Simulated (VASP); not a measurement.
Wanted: the native input for a VASP 6.6.1 run.

```
Task                   : single point
Functional             : PBEsol
Potentials or basis    : VASP PAW PBE potentials, release 64 (Ni)
Cutoff                 : 520 eV
k mesh                 : 16 × 16 × 9
Occupations            : fermi-dirac, width 0.05 eV
Spin                   : collinear spin, antiferromagnetic start
Starting moments       : [1.5, -1.5] μB
Dipole correction      : no
Further INCAR settings : ALGO = Normal; EDIFF = 1e-06; NBANDS = 21
```

The structure of Ni lies in POSCAR:

```
Ni
1.0
    2.4480200000     -0.0612005000      0.0000000000
   -1.2770112500      2.1506502500      0.0000000000
    0.0000000000      0.0000000000      4.0728100000
Ni
2
Direct
    0.3333333333      0.6666666667      0.2500000000
    0.6666666667      0.3333333333      0.7500000000
```

One way to write it, as run:

INCAR

```
SYSTEM = Ni
ALGO = Normal
EDIFF = 1E-6
ENCUT = 520
GGA = PS
ISIF = 2
ISMEAR = -1
ISPIN = 2
LASPH = .True.
LCHARG = .False.
LMAXMIX = 4
LORBIT = 11
LREAL = .False.
LWAVE = .False.
MAGMOM = 1.5 -1.5
NBANDS = 21
NELM = 150
PREC = Accurate
SIGMA = 0.05
```

KPOINTS

```
k-points
0
Gamma
  16 16 9
  0 0 0
```

Potentials or basis: VASP PAW PBE potentials, release 64 (Ni).

Run with:

```sh
$ cat potpaw_PBE.64/Ni/POTCAR > POTCAR
$ mpirun -np 1 vasp_std > vasp.out
```

Results of the run:

```json
{
  "Pressure": "-3.6 GPa",
  "Largest force": "0.114 eV/Å",
  "Band gap on the k mesh": "zero (filled and empty bands overlap)",
  "Net moment": "0.00 μB per cell",
  "Site moments": "Ni +0.17, -0.17 μB",
  "Valence electrons inside the program's atomic spheres": "Ni 9.37"
}
```

Caveat: the cell stands under tension; the PAW data sets were made with another functional, which shifts forces and pressure a little.

Run time: 8.4 min on 1 thread of Intel(R) Xeon(R) Platinum 8259CL CPU @ 2.50GHz (Skylake/Cascade Lake), on a shared host, peak memory 0.46 GiB.
